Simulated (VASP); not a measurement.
Here is a VASP 6.6.1 calculation.

File INCAR:

```
PREC = Accurate
ENCUT = 400
EDIFF = 1E-6
ISMEAR = 0
SIGMA = 0.1
LREAL = False
LASPH = True
NELM = 120
ALGO = Normal
ISIF = 2
LWAVE = False
LCHARG = False
LDIPOL = True
IDIPOL = 3
DIPOL = 0.5 0.5 0.500
GGA = PE
NBANDS = 58
GGA_COMPAT = False
NELMDL = -8
```

KPOINTS

```
regular mesh
0
Gamma
  11 11 1
```

The input POSCAR:

```
MoP
1.0
    3.1952266600      0.0000000000      0.0000000000
    0.0000000000      3.2410431082      0.0000000000
    0.0000000000      0.0000000000     28.0985197767
P Mo
5 5
Direct
    0.5000000000      0.5000000000      0.2669179750
    0.5000000000      0.0000000000      0.3668102714
    0.5000000000      0.5000000000      0.4667025679
    0.5000000000      0.0000000000      0.5665948643
    0.5000000000      0.5000000000      0.6664871607
    0.0000000000      0.5000000000      0.3335128393
    0.0000000000      0.0000000000      0.4334051357
    0.0000000000      0.5000000000      0.5332974321
    0.0000000000      0.0000000000      0.6331897286
    0.0000000000      0.5000000000      0.7330820250
```

Potentials or basis: VASP PAW PBE potentials, release 64 (P, Mo_sv).

The run is started by

```console
$ cat potpaw_PBE.64/P/POTCAR potpaw_PBE.64/Mo_sv/POTCAR > POTCAR
$ mpirun -np 1 vasp_std > vasp.out
```

Predict the band gap on the k mesh.

zero (an odd number of electrons rules out a gap without spin polarisation).

What does it give for the largest force?

1.905 eV/Å.

Forces in eV/Å, atoms in the order of the input:
```
P    0.000  0.000 -0.088
P    0.000  0.000 -0.124
P    0.000  0.000 -0.084
P    0.000  0.000  0.112
P    0.000  0.000  1.802
Mo   0.000  0.000  0.136
Mo   0.000  0.000  0.120
Mo   0.000  0.000 -0.013
Mo   0.000  0.000  0.042
Mo   0.000  0.000 -1.905
```

Caveat: the cell differs from its parent crystal (atoms taken out); an odd number of electrons without spin polarisation forces a metal; a magnetic or distorted state may lie lower.

The PBE single point behind this (10 atoms in its input) needed 52 min on one MPI rank of virtual AMD Turin. The host was shared with other jobs.
